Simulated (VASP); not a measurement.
# TaN (P6_3/mmc) in VASP: a series of runs

The runs below take TaN through single point, with LDA+U.

Program: VASP 6.6.1. These are calculated values, not measurements. Logs are shortened: lines on timing, memory, paths and dates and some standing lists are left out, and cuts for length are marked.

### Step 1. The cell of the first run

The structure is hexagonal, space group P6_3/mmc (No. 194). The conventional cell has a = 3.048 Å, b = 3.048 Å, c = 4.918 Å, α = 90.00°, β = 90.00°, γ = 120.00°. Within 2.8 Å of Ta (site symmetry -3m) lie 6 N at 2.15 Å and 2 Ta at 2.46 Å. Within 2.8 Å of N (site symmetry -6m2) lie 6 Ta at 2.15 Å.

### Step 2. Single point, LDA+U, non-collinear spin, zero start, spin-orbit coupling

File INCAR:

```
PREC = Accurate
ENCUT = 600
EDIFF = 1E-6
ISMEAR = 0
SIGMA = 0.05
LREAL = F
LASPH = T
NELM = 200
ALGO = Normal
ISIF = 2
LWAVE = F
LCHARG = F
MAGMOM = 0 0 0 0 0 0 0 0 0 0 0 0
LORBIT = 11
LSORBIT = T
GGA_COMPAT = F
LORBMOM = T
LMAXMIX = 4
LDAU = T
LDAUTYPE = 2
LDAUL = 2 -1
LDAUU = 4 0
LDAUJ = 0 0
LDAUPRINT = 1
GGA = CA
NBANDS = 46
```

File KPOINTS:

```
Automatic mesh
0
Gamma
  7 7 4
```

File POSCAR:

```
TaN
1.0
    3.0480018400      0.0000000000      0.0000000000
   -1.5240009200      2.6396470300      0.0000000000
    0.0000000000      0.0000000000      4.9179997800
Ta N
2 2
Direct
    0.0000000000      0.0000000000      0.0000000000
    0.0000000000      0.0000000000      0.5000000000
    0.3333333333      0.6666666667      0.2500000000
    0.6666666667      0.3333333333      0.7500000000
```

Potentials or basis: VASP PAW LDA potentials, release 64 (Ta_pv, N).

Started as:

```
cat potpaw_LDA.64/Ta_pv/POTCAR potpaw_LDA.64/N/POTCAR > POTCAR
mpirun -np 1 vasp_ncl > vasp.out
```

OUTCAR:

```text
PREC = Accurate
   ENCUT = 600
   EDIFF = 1E-6
   ISMEAR = 0
   LREAL = F
   LASPH = T
   NELM = 200
   ISIF = 2
   LORBIT = 11
   LSORBIT = T
   GGA = CA

 ion  position               nearest neighbor table
   1  0.000  0.000  0.000-   3 2.15   4 2.15   4 2.15   3 2.15   4 2.15   3 2.15   2 2.46   2 2.46

   2  0.000  0.000  0.500-   3 2.15   4 2.15   4 2.15   3 2.15   4 2.15   3 2.15   1 2.46   1 2.46

   3  0.333  0.667  0.250-   1 2.15   2 2.15   1 2.15   2 2.15   1 2.15   2 2.15
   4  0.667  0.333  0.750-   1 2.15   2 2.15   1 2.15   2 2.15   1 2.15   2 2.15

  LATTYP: Found a hexagonal cell.
 ALAT       =     3.0480018400
 C/A-ratio  =     1.6135160142

  Lattice vectors:

 A1 = (   3.0480018400,   0.0000000000,   0.0000000000)
 A2 = (  -1.5240009200,   2.6396470300,   0.0000000000)
 A3 = (   0.0000000000,   0.0000000000,   4.9179997800)

Analysis of symmetry for initial positions (statically):
=====================================================================
 Subroutine PRICEL returns:
 Original cell was already a primitive cell.

 Routine SETGRP: Setting up the symmetry group for a
 hexagonal supercell.

 Subroutine GETGRP returns: Found 24 space group operations
 (whereof 12 operations were pure point group operations)
 out of a pool of 24 trial point group operations.

The static configuration has the point symmetry D_3d.
 The point group associated with its full space group is D_6h.

Analysis of symmetry for dynamics (positions and initial velocities):
=====================================================================
 Subroutine PRICEL returns:
 Original cell was already a primitive cell.

 Routine SETGRP: Setting up the symmetry group for a
 hexagonal supercell.

 Subroutine GETGRP returns: Found 24 space group operations
 (whereof 12 operations were pure point group operations)
 out of a pool of 24 trial point group operations.

The dynamic configuration has the point symmetry D_3d.
 The point group associated with its full space group is D_6h.

Analysis of structural, dynamic, and magnetic symmetry:
=====================================================================
 Subroutine PRICEL returns:
 Original cell was already a primitive cell.

 Routine SETGRP: Setting up the symmetry group for a
 hexagonal supercell.

 Subroutine GETGRP returns: Found 24 space group operations
 (whereof 12 operations were pure point group operations)
 out of a pool of 24 trial point group operations.

The overall configuration has the point symmetry D_3d.
 The point group associated with its full space group is D_6h.

 Subroutine INISYM returns: Found 24 space group operations
 (whereof 12 operations are pure point group operations),
 and found     1 'primitive' translations

----------------------------------------------------------------------------------------

                                     Primitive cell

  volume of cell :      39.5685

  direct lattice vectors                    reciprocal lattice vectors
     3.048001840  0.000000000  0.000000000     0.328083791  0.189419265  0.000000000
    -1.524000920  2.639647030  0.000000000     0.000000000  0.378838530  0.000000000
     0.000000000  0.000000000  4.917999780     0.000000000  0.000000000  0.203334698

  length of vectors
     3.048001840  3.048001845  4.917999780     0.378838530  0.378838530  0.203334698

  position of ions in fractional coordinates (direct lattice)
     0.000000000  0.000000000  0.000000000
     0.000000000  0.000000000  0.500000000
     0.333333333  0.666666667  0.250000000
     0.666666667  0.333333333  0.750000000

  ion indices of the primitive-cell ions
   primitive index   ion index
                 1           1
                 2           2
                 3           3
                 4           4

----------------------------------------------------------------------------------------

 KPOINTS: Automatic mesh

Automatic generation of k-mesh.
 Grid dimensions read from file:
 generate k-points for:    7    7    4
[... 214 lines left out ...]
  free energy    TOTEN  =       -39.91516169 eV

  energy without entropy =      -39.91344323  energy(sigma->0) =      -39.91430246

 E-fermi :  10.2396     XC(G=0): -13.9828

 val. band max:       10.2321164832   @ k =   0.4286   0.1429   0.2500
 cond. band min:      10.3433447570   @ k =   0.0000   0.0000   0.5000
 fundamental gap:      0.1112282738
 Fermi energy:        10.2396352552

 k-point     1 :       0.0000    0.0000    0.0000
  band No.  band energies     occupation
      1     -31.2966      1.00000
      2     -31.2966      1.00000
      3     -30.6876      1.00000
      4     -30.6876      1.00000
      5     -24.4124      1.00000
      6     -24.4124      1.00000
[... 1117 lines left out ...]
     43      15.6108      0.00000
     44      15.6108      0.00000
 [bands above 44 left out]

------------------------ aborting loop because EDIFF is reached ----------------------------------------

  FORCE on cell =-STRESS in cart. coord.  units (eV):
  Direction    XX          YY          ZZ          XY          YZ          ZX
  --------------------------------------------------------------------------------------
  -------------------------------------------------------------------------------------
  Total        7.1537444      7.1537444     29.1356136      0.0000000      0.0000000      0.0000000
  in kB      289.6639276    289.6639289   1179.7369010      0.0000000      0.0000000      0.0000000
  external PRESSURE =     586.3549191 kB  Pullay stress =       0.0000000 kB

 VOLUME and BASIS-vectors are now :
 -----------------------------------------------------------------------------
  energy-cutoff  :      600.00
  volume of cell :       39.57
      direct lattice vectors                 reciprocal lattice vectors
     3.048001840  0.000000000  0.000000000     0.328083791  0.189419265  0.000000000
    -1.524000920  2.639647030  0.000000000     0.000000000  0.378838530  0.000000000
     0.000000000  0.000000000  4.917999780     0.000000000  0.000000000  0.203334698

 POSITION                                       TOTAL-FORCE (eV/Angst)
 -----------------------------------------------------------------------------------
      0.00000      0.00000      0.00000         0.000000      0.000000      0.000000
      0.00000      0.00000      2.45900         0.000000      0.000000      0.000000
     -0.00000      1.75976      1.22950        -0.000000     -0.000000      0.000000
      1.52400      0.87988      3.68850        -0.000000      0.000000     -0.000000
 -----------------------------------------------------------------------------------
    total drift:                               -0.000000      0.000000     -0.000000

  FREE ENERGIE OF THE ION-ELECTRON SYSTEM (eV)
  ---------------------------------------------------
  free  energy   TOTEN  =       -39.9151616881 eV

  energy  without entropy=      -39.9134432251  energy(sigma->0) =      -39.91430246

 orbital moment (x)

 # of ion     p       d       tot
 ----------------------------------------
  1         0.000  -0.000  -0.000
  2         0.000   0.000   0.000
  3        -0.000   0.000  -0.000
  4        -0.000   0.000  -0.000
 ----------------------------------------
           -0.000  -0.000  -0.000

 orbital moment (y)

 # of ion     p       d       tot
 ----------------------------------------
  1        -0.000   0.000  -0.000
  2         0.000   0.000   0.000
  3         0.000   0.000   0.000
  4         0.000   0.000   0.000
 ----------------------------------------
            0.000   0.000   0.000

 orbital moment (z)

 # of ion     p       d       tot
 ----------------------------------------
  1         0.000   0.000   0.000
  2         0.000   0.000   0.000
  3        -0.000   0.000  -0.000
  4        -0.000   0.000  -0.000
 ----------------------------------------
           -0.000   0.000   0.000

 Spin-Orbit-Coupling matrix elements

 Ion:    1  E_soc:     -1.3917798
 l=   1
     0.0000000    -0.2087435    -0.2063830
    -0.2087435     0.0000000    -0.2087435
    -0.2063830    -0.2087435     0.0000000
 l=   2
     0.0000000    -0.0037189     0.0000000    -0.0037189    -0.0168300
    -0.0037189     0.0000000    -0.0184803    -0.0033538    -0.0037189
     0.0000000    -0.0184803     0.0000000    -0.0184803     0.0000000
    -0.0037189    -0.0033538    -0.0184803     0.0000000    -0.0037189
    -0.0168300    -0.0037189     0.0000000    -0.0037189     0.0000000
 l=   3
     0.0000000     0.0000000     0.0000000     0.0000000     0.0000000     0.0000000     0.0000000
     0.0000000     0.0000000     0.0000000     0.0000000     0.0000000     0.0000000     0.0000000
     0.0000000     0.0000000     0.0000000     0.0000000     0.0000000     0.0000000     0.0000000
     0.0000000     0.0000000     0.0000000     0.0000000     0.0000000     0.0000000     0.0000000
[... 49 lines left out ...]
 l=   2
     0.0000000     0.0000000     0.0000000     0.0000000     0.0000000
     0.0000000     0.0000000     0.0000000     0.0000000     0.0000000
     0.0000000     0.0000000     0.0000000     0.0000000     0.0000000
     0.0000000     0.0000000     0.0000000     0.0000000     0.0000000
     0.0000000     0.0000000     0.0000000     0.0000000     0.0000000
 l=   3
     0.0000000     0.0000000     0.0000000     0.0000000     0.0000000     0.0000000     0.0000000
     0.0000000     0.0000000     0.0000000     0.0000000     0.0000000     0.0000000     0.0000000
     0.0000000     0.0000000     0.0000000     0.0000000     0.0000000     0.0000000     0.0000000
     0.0000000     0.0000000     0.0000000     0.0000000     0.0000000     0.0000000     0.0000000
     0.0000000     0.0000000     0.0000000     0.0000000     0.0000000     0.0000000     0.0000000
     0.0000000     0.0000000     0.0000000     0.0000000     0.0000000     0.0000000     0.0000000
     0.0000000     0.0000000     0.0000000     0.0000000     0.0000000     0.0000000     0.0000000

 total charge

# of ion       s       p       d       tot
------------------------------------------
    1        0.340   6.311   2.635   9.286
    2        0.340   6.311   2.635   9.286
    3        1.224   2.581   0.000   3.804
    4        1.224   2.581   0.000   3.804
--------------------------------------------------
tot          3.128  17.783   5.269  26.181

 magnetization (x)

# of ion       s       p       d       tot
------------------------------------------
    1        0.000  -0.000   0.000  -0.000
    2        0.000   0.000  -0.000  -0.000
    3        0.000  -0.000   0.000  -0.000
    4        0.000   0.000   0.000   0.000
--------------------------------------------------
tot          0.000  -0.000  -0.000  -0.000

 magnetization (y)

# of ion       s       p       d       tot
------------------------------------------
    1        0.000   0.000   0.000   0.000
    2        0.000   0.000  -0.000  -0.000
    3        0.000   0.000   0.000   0.000
    4        0.000   0.000   0.000   0.000
--------------------------------------------------
tot          0.000   0.000  -0.000  -0.000

 magnetization (z)

# of ion       s       p       d       tot
------------------------------------------
    1       -0.000   0.000   0.000   0.000
    2       -0.000   0.000   0.000   0.000
    3        0.000   0.000   0.000   0.000
    4        0.000   0.000   0.000   0.000
--------------------------------------------------
tot         -0.000   0.000   0.000   0.000
```

It took 1.9 min on 1 thread of Oxide Virtual Turin-like, shared host; peak memory 0.22 GiB.

Results:

```
Free energy                                           : -39.9152 eV
Pressure                                              : 58.6 GPa
Net moment                                            : 0.00 μB per cell
Valence electrons inside the program's atomic spheres : Ta 9.29; N 3.80
```

Stress tensor (GPa, compression positive):
```
 28.97   0.00   0.00
  0.00  28.97   0.00
  0.00   0.00 117.97
```

Moments on the atoms (μB; x, y, z):
```
Ta  0.00 0.00 0.00
Ta  0.00 0.00 0.00
N   0.00 0.00 0.00
N   0.00 0.00 0.00
```

Caveat: the stress differs along the axes, from 29 to 118 GPa. The state reached can hang on the start; a lower one may exist.

### Step 3. Single point, LDA+U, non-collinear spin, twin_end start, spin-orbit coupling

File INCAR:

```
SYSTEM = TaN
PREC     = Accurate       ! precision mode
ENCUT    = 600            ! plane-wave cutoff, eV
EDIFF    = 1E-6           ! SCF threshold, eV
ISMEAR   = 0              ! smearing method
SIGMA    = 0.05           ! smearing width, eV
LREAL    = .FALSE.        ! projectors in reciprocal space
LASPH    = .TRUE.         ! aspherical terms in the spheres
NELM     = 200            ! most SCF steps
ALGO     = Normal         ! electronic algorithm
ISIF     = 2              ! what is computed and relaxed
LWAVE    = .FALSE.        ! write WAVECAR
LCHARG   = .FALSE.        ! write CHGCAR
MAGMOM   = 0 0 -0.01 0 0 -0.01 0 0 0 0 0 0 ! initial moments
LORBIT   = 11             ! projections on sites
LSORBIT  = .TRUE.         ! spin-orbit coupling
GGA_COMPAT= .FALSE.      
LORBMOM  = .TRUE.       
LMAXMIX  = 4              ! l up to which the mixer works
LDAU     = .TRUE.         ! DFT+U
LDAUTYPE = 2            
LDAUL    = 2 -1           ! shell
LDAUU    = 4 0            ! U, eV
LDAUJ    = 0 0          
LDAUPRINT= 1            
GGA      = CA             ! functional
NBANDS   = 46             ! bands
```

File KPOINTS:

```
Automatic mesh
0
G
  7 7 4
  0 0 0
```

POSCAR is that of step 2.

Potentials or basis: VASP PAW LDA potentials, release 64 (Ta_pv, N).

Started as:

```
cat potpaw_LDA.64/Ta_pv/POTCAR potpaw_LDA.64/N/POTCAR > POTCAR
mpirun -np 1 vasp_ncl > vasp.out
```

It took 2.1 min on 1 thread of Oxide Virtual Turin-like, shared host; peak memory 0.23 GiB.

The run converged. Its results:

- Free energy: -39.9152 eV
- Pressure: 58.6 GPa
- Net moment: 0.00 μB per cell
- Valence electrons inside the program's atomic spheres: Ta 9.29; N 3.80

Stress tensor (GPa, compression positive):
```
 28.97   0.00   0.00
  0.00  28.97   0.00
  0.00   0.00 117.94
```

Moments on the atoms (μB; x, y, z):
```
Ta  0.00 0.00 0.00
Ta  0.00 0.00 0.00
N   0.00 0.00 0.00
N   0.00 0.00 0.00
```

Caveat: the stress differs along the axes, from 29 to 118 GPa. The state reached can hang on the start; a lower one may exist.
